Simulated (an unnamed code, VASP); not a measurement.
## Te2Mo in VASP and in the unnamed code

INCAR

```
PREC     = Accurate       # precision mode
ENCUT    = 520            # plane-wave cutoff, eV
EDIFF    = 1E-7           # SCF threshold, eV
ISMEAR   = 0              # smearing method
SIGMA    = 0.01           # smearing width, eV
LREAL    = False          # projectors in reciprocal space
LASPH    = True           # aspherical terms in the spheres
NELM     = 80             # most SCF steps
ALGO     = Normal         # electronic algorithm
ISIF     = 2              # what is computed and relaxed
LWAVE    = False          # write WAVECAR
LCHARG   = False          # write CHGCAR
GGA      = CA             # functional
NBANDS   = 35             # bands
```

The input KPOINTS:

```
Automatic mesh
0
Gamma
  12 12 2
```

Contents of POSCAR:

```
Te2Mo
1.0
    3.5421311195      0.0000000000      0.0000000000
   -1.7710655598      3.0675755330      0.0000000000
    0.0000000000      0.0000000000     14.1766720015
Mo Te
2 4
Direct
    0.3333333333      0.6666666667      0.2500000000
    0.6666666667      0.3333333333      0.7500000000
    0.6666666667      0.3333333333      0.3765845055
    0.6666666667      0.3333333333      0.1234154945
    0.3333333333      0.6666666667      0.8765845055
    0.3333333333      0.6666666667      0.6234154945
```

Input for the unnamed code:

```yaml
crystal:
  lattice:
    - [3.5421311195, 0.0, 0.0]
    - [-1.7710655598, 3.067575533, 0.0]
    - [0.0, 0.0, 14.1766720015]
  atoms:
    - { symbol: Mo, position: [0.3333333333, 0.6666666667, 0.25] }
    - { symbol: Mo, position: [0.6666666667, 0.3333333333, 0.75] }
    - { symbol: Te, position: [0.6666666667, 0.3333333333, 0.3765845055] }
    - { symbol: Te, position: [0.6666666667, 0.3333333333, 0.1234154945] }
    - { symbol: Te, position: [0.3333333333, 0.6666666667, 0.8765845055] }
    - { symbol: Te, position: [0.3333333333, 0.6666666667, 0.6234154945] }
kpoints:
  mp_grid: { grid: [12, 12, 2] }
  band_path:
    path:
      - [0.0, 0.0, 0.0]
      - [0.5, 0.0, 0.0]
      - [0.3333333333, 0.3333333333, 0.0]
      - [0.0, 0.0, 0.5]
      - [0.5, 0.0, 0.5]
      - [0.3333333333, 0.3333333333, 0.5]
      - [0.195312, 0.197917, 0.0]
    npoints: 1
hamiltonian:
  xc: lda
scf:
  occupations: { method: fixed }
  n_extra_bands: 5
output:
  forces: true
  stress: true
  eigenvalues: true
  write_density: true
  write_potential: true
  elf: true
  volumetric_format: npy
```

Alike in both runs: task single point; functional LDA; k mesh 12 × 12 × 2; no spin polarisation.

|  | VASP | unnamed code |
| --- | --- | --- |
| version | VASP 6.6.1 | unnamed code |
| potentials or method | VASP PAW LDA potentials, release 64 (Mo_sv, Te) | plane waves, PAW |
| plane-wave cutoff (eV) | 520 | 420 |
| occupations | gaussian, width 0.01 eV | fixed |
| valence electrons in the cell | 52 | 92 |

```tsv
	VASP	unnamed code	unnamed code less VASP
gap on the k mesh at the Fermi level (eV)	0.78	0.79	+0.009
pressure (GPa)	-3.6	-3.8	-0.25
traceless stress, the component that is largest in VASP (GPa)	0.60	0.48	-0.111
rms of the force components (eV/Å)	0.108	0.133	+0.0250
```

LDA's correlation is that of Perdew and Zunger in VASP and of Perdew and Wang (1992) in the unnamed code. Atom by atom the forces differ by 0.025 eV/Å (rms over components). VASP's potentials hold 52 valence electrons a cell and the unnamed code's 92, so a difference there can come from the potentials and not from the codes.

Neither program's run includes spin-orbit coupling.

Run times:

- unnamed code: 8.5 s of wall time on 4 threads of an Intel Xeon Platinum 8259CL (Skylake/Cascade Lake), started by `dft run input.yaml --threads 4 --pin off --max-ram 7372MiB --backend cpu --events-out ev --progress --plain --runs-dir out`.

Each run was timed once on a host shared with other jobs, which can slow it. A run may also have computed things that aren't shown. The unnamed code was a development build.
